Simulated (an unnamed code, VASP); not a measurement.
## Two plane-wave programs on In4Sb3As

The input INCAR:

```
SYSTEM = In4Sb3As
PREC = Accurate ; ENCUT = 520
EDIFF = 1E-6 ; ISMEAR = 0
SIGMA = 0.2 ; LREAL = .False.
LASPH = .True. ; NELM = 80
ALGO = Normal ; ISIF = 2
LWAVE = .False. ; LCHARG = .True.
GGA = PE ; LELF = .True.
LVHAR = .True. ; NBANDS = 46
```

Contents of KPOINTS:

```
regular mesh
0
Gamma
  4 4 4
  0 0 0
```

POSCAR

```
In4Sb3As
1.0
    6.5261802000      0.0000000000      0.0000000000
    0.0000000000      6.5261802000      0.0000000000
    0.0000000000      0.0000000000      6.5261802000
In Sb As
4 3 1
Direct
    0.2416650000      0.7583350000      0.2416650000
    0.2416650000      0.2416650000      0.7583350000
    0.7583350000      0.7583350000      0.7583350000
    0.7583350000      0.2416650000      0.2416650000
    0.0000000000      0.5000000000      0.5000000000
    0.5000000000      0.5000000000      0.0000000000
    0.5000000000      0.0000000000      0.5000000000
    0.0000000000      0.0000000000      0.0000000000
```

Input for the unnamed code:

```yaml
crystal:
  lattice:
    - [6.5261802, 0.0, 0.0]
    - [0.0, 6.5261802, 0.0]
    - [0.0, 0.0, 6.5261802]
  atoms:
    - { symbol: In, position: [0.241665, 0.758335, 0.241665] }
    - { symbol: In, position: [0.241665, 0.241665, 0.758335] }
    - { symbol: In, position: [0.758335, 0.758335, 0.758335] }
    - { symbol: In, position: [0.758335, 0.241665, 0.241665] }
    - { symbol: Sb, position: [0.0, 0.5, 0.5] }
    - { symbol: Sb, position: [0.5, 0.5, 0.0] }
    - { symbol: Sb, position: [0.5, 0.0, 0.5] }
    - { symbol: As, position: [0.0, 0.0, 0.0] }
basis:
  ecutwfc: 420
kpoints:
  mp_grid: { grid: [4, 4, 4] }
hamiltonian:
  xc: pbe
scf:
  occupations: { method: gaussian, width: 0.2 }
  lower_state_search: "off"
output:
  forces: true
  stress: true
  eigenvalues: true
```

Alike in both runs: task single point; functional PBE; k mesh 4 × 4 × 4; occupations gaussian, width 0.2 eV; no spin polarisation.

|  | VASP | unnamed code |
| --- | --- | --- |
| version | VASP 6.6.1 | unnamed code |
| potentials or method | VASP PAW PBE potentials, release 64 (In_d, Sb, As) | scalar-relativistic, plane waves, PAW |
| plane-wave cutoff (eV) | 520 | 420 |
| valence electrons in the cell | 72 | 112 |

```csv
,VASP,unnamed code,unnamed code less VASP
gap on the k mesh at the Fermi level (eV),none,none,-
pressure (GPa),0.0,0.0,+0.01
rms of the force components (eV/Å),0.004,0.006,+0.0021
```

Atom by atom the forces differ by 0.002 eV/Å (rms over components). A gap of «none» marks a metal or a gap that the smearing closes. The functional is the same, so the differences come from potentials, cutoffs and numerics. VASP's potentials hold 72 valence electrons a cell and the unnamed code's 112, so a difference there can come from the potentials and not from the codes.

Neither program's run includes spin-orbit coupling.

Time and hardware:

|  | unnamed code | VASP |
| --- | --- | --- |
| wall time | 2.8 s | not given |
| run on | 4 threads | 1 core |
| processor | Intel Xeon 6975P-C (Granite Rapids) | Intel Xeon 6975P-C (Granite Rapids) |
| launch command | `dft run input.yaml --threads 4 --pin off --max-ram 8192MiB --backend cpu --events-out ev --progress --plain --runs-dir out` | `mpirun -np 1 vasp_std > vasp.out` |

Each time is that of a single run on a shared host, so it is rough. A time includes anything else that the run computed. The unnamed code was a development build. These times show the scale of the cost.
